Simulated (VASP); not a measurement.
## RuBrCl: single point with PBE

System: RuBrCl, a slab with vacuum.

```
CELL_PARAMETERS angstrom
3.52440 0.00000 0.00000
-1.76220 3.05222 0.00000
0.00000 0.00000 30.41436
ATOMIC_POSITIONS crystal
Ru 0.33333 0.66667 0.29009
Cl 0.66667 0.33333 0.34938
Br 0.66667 0.33333 0.24827
```

```
Program                : VASP 6.6.1
Task                   : single point
Functional             : PBE
Potentials or basis    : VASP PAW PBE potentials, release 64 (Ru_pv, Cl, Br)
Cutoff                 : 520 eV
k mesh                 : 12 × 12 × 1
Occupations            : gaussian, width 0.01 eV
Spin                   : no spin polarisation
Dipole correction      : yes
Further INCAR settings : ALGO = Normal; EDIFF = 1e-06; NBANDS = 21
```

- Largest force: 0.139 eV/Å
- Band gap on the k mesh: 0.40 eV (least direct gap 0.67 eV)

Forces in eV/Å, atoms in the order of the input:
```
Ru   0.000  0.000 -0.139
Cl   0.000  0.000  0.129
Br   0.000  0.000  0.009
```

Levels at points of the mesh, in eV from the valence-band top:
```tsv
k point	band 12	band 13	band 14	band 15	band 16	band 17
(0.00, 0.00, 0.00)	-1.13	-0.58	-0.58	0.62	0.62	2.40
(0.50, 0.00, 0.00)	-1.91	-0.61	-0.53	0.40	0.87	4.25
```

Run time: 3.8 min on 1 thread of Intel(R) Xeon(R) Platinum 8259CL CPU @ 2.50GHz (Skylake/Cascade Lake), with other jobs on the host, peak memory 0.51 GiB.

Caveat: semilocal functionals underestimate gaps, and a narrow one can read as zero.
